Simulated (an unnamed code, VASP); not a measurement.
One calculation of KBr, two programs

File POSCAR:

```
KBr
1.0
   -0.1662200127      3.2555691930      3.2555691930
    3.2555691930     -0.1662200127      3.2555691930
    3.2555691930      3.2555691930     -0.1662200127
K Br
1 1
Direct
    0.0000000000      0.0000000000      0.0000000000
    0.5000000000      0.5000000000      0.5000000000
```

Contents of INCAR.step1:

```
SYSTEM = KBr
PREC     = Accurate       ! precision mode
ENCUT    = 520            ! plane-wave cutoff, eV
ISMEAR   = 0              ! smearing method
SIGMA    = 0.01           ! smearing width, eV
LREAL    = .False.        ! projectors in reciprocal space
LASPH    = .True.         ! aspherical terms in the spheres
NELM     = 60             ! most SCF steps
NBANDS   = 15             ! bands
GGA      = PE             ! functional
ALGO     = Normal         ! electronic algorithm
EDIFF    = 1E-4           ! SCF threshold, eV
LWAVE    = .True.         ! write WAVECAR
LCHARG   = .False.        ! write CHGCAR
```

Contents of INCAR.step2:

```
SYSTEM = KBr
PREC     = Accurate       ! precision mode
ENCUT    = 520            ! plane-wave cutoff, eV
EDIFF    = 1E-7           ! SCF threshold, eV
ISMEAR   = 0              ! smearing method
SIGMA    = 0.01           ! smearing width, eV
LREAL    = .False.        ! projectors in reciprocal space
LASPH    = .True.         ! aspherical terms in the spheres
NELM     = 60             ! most SCF steps
ALGO     = Normal         ! electronic algorithm
ISIF     = 2              ! what is computed and relaxed
LWAVE    = .False.        ! write WAVECAR
LCHARG   = .False.        ! write CHGCAR
METAGGA  = R2SCAN         ! meta-GGA
LMIXTAU  = .True.       
NBANDS   = 15             ! bands
ISTART   = 1
```

KPOINTS

```
regular mesh
0
Gamma
  6 6 6
  0 0 0
```

Input for the unnamed code:

```yaml
crystal:
  lattice:
    - [-0.1662200127, 3.255569193, 3.255569193]
    - [3.255569193, -0.1662200127, 3.255569193]
    - [3.255569193, 3.255569193, -0.1662200127]
  atoms:
    - { symbol: K, position: [0.0, 0.0, 0.0] }
    - { symbol: Br, position: [0.5, 0.5, 0.5] }
kpoints:
  mp_grid: { grid: [6, 6, 6] }
  band_path:
    path:
      - [0.0, 0.0, 0.0]
      - [0.5, 0.0, 0.5]
      - [0.625, 0.25, 0.625]
      - [0.375, 0.375, 0.75]
      - [0.5, 0.5, 0.5]
      - [0.5, 0.25, 0.75]
    npoints: 1
hamiltonian:
  xc: r2scan
scf:
  occupations: { method: fixed }
  n_extra_bands: 4
output:
  forces: true
  stress: true
  eigenvalues: true
```

Change from the starting cell: epitaxial_111 strain +3.6%.

Alike in both runs: task single point; functional r2SCAN; k mesh 6 × 6 × 6; no spin polarisation.

|  | VASP | unnamed code |
| --- | --- | --- |
| version | VASP 6.6.1 | unnamed code |
| potentials or method | VASP PAW PBE potentials, release 64 (K_sv, Br) | plane waves, PAW |
| plane-wave cutoff (eV) | 520 | 500 |
| occupations | gaussian, width 0.01 eV | fixed |
| valence electrons in the cell | 16 | 16 |

|  | VASP | unnamed code | unnamed code less VASP |
| --- | --- | --- | --- |
| gap on the k mesh at the Fermi level (eV) | 4.86 | 4.86 | -0.002 |
| pressure (GPa) | -0.5 | -0.5 | +0.01 |
| traceless stress, the component that is largest in VASP (GPa) | 0.23 | 0.24 | +0.001 |

VASP's potentials were made for PBE, not for r2SCAN.

Cost of the runs:

|  | unnamed code | VASP |
| --- | --- | --- |
| wall time | 3.3 s | not given |
| run on | 4 threads | 1 core |
| processor | not recorded | AMD EPYC 7R43 (Zen 3) |
| launch command | `dft run input.yaml --threads 4 --pin off --max-ram 3686MiB --backend cpu --events-out ev --progress --plain --runs-dir out` | `mpirun -np 1 vasp_std > vasp.out` |

Each time is that of a single run on a shared host, so it is rough. A run may also have computed things that aren't shown. The unnamed code was a development build. These times show the scale of the cost.
